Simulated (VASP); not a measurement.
Set up this calculation in VASP 6.6.1, as the native input.

```yaml
Task: single point
Functional: PBE
Potentials_or_basis: VASP PAW PBE potentials, release 64 (In_d, P)
Cutoff: 500 eV
k_mesh: 8 × 8 × 8
Occupations: gaussian, width 0.02 eV
Spin: no spin polarisation
Dipole_correction: no
Further_INCAR_settings: ALGO = Normal; EDIFF = 1e-06; NBANDS = 16
```

The structure of InP lies in POSCAR:

```
InP
1.0
    0.0000000000      2.9799785065      2.9799785065
    2.9799785065      0.0000000000      2.9799785065
    2.9799785065      2.9799785065      0.0000000000
In P
1 1
Direct
    0.0000000000      0.0000000000      0.0000000000
    0.2500000000      0.2500000000      0.2500000000
```

These files were run (other wordings do the same):

INCAR

```
SYSTEM = InP
PREC = Accurate ; ENCUT = 500
EDIFF = 1E-6 ; ISMEAR = 0
SIGMA = 0.02 ; LREAL = .False.
LASPH = .True. ; NELM = 120
ALGO = Normal ; ISIF = 2
LWAVE = .False. ; LCHARG = .True.
GGA = PE ; LELF = .True.
LVHAR = .True. ; NBANDS = 16
GGA_COMPAT = .False.
```

KPOINTS

```
regular mesh
0
Gamma
  8 8 8
  0 0 0
```

Potentials or basis: VASP PAW PBE potentials, release 64 (In_d, P).

Launch:

```console
$ cat potpaw_PBE.64/In_d/POTCAR potpaw_PBE.64/P/POTCAR > POTCAR
$ mpirun -np 1 vasp_std > vasp.out
```

It gave:

The pressure is -0.1 GPa. The band gap on the k mesh is 0.44 eV.

Caveat: semilocal functionals underestimate gaps, and a narrow one can read as zero; spin-orbit coupling is left out, which moves the levels of the heavy elements.

Run time: 18 s on 1 thread of Intel Xeon 8481C, with other jobs on the host, peak memory 0.18 GiB.
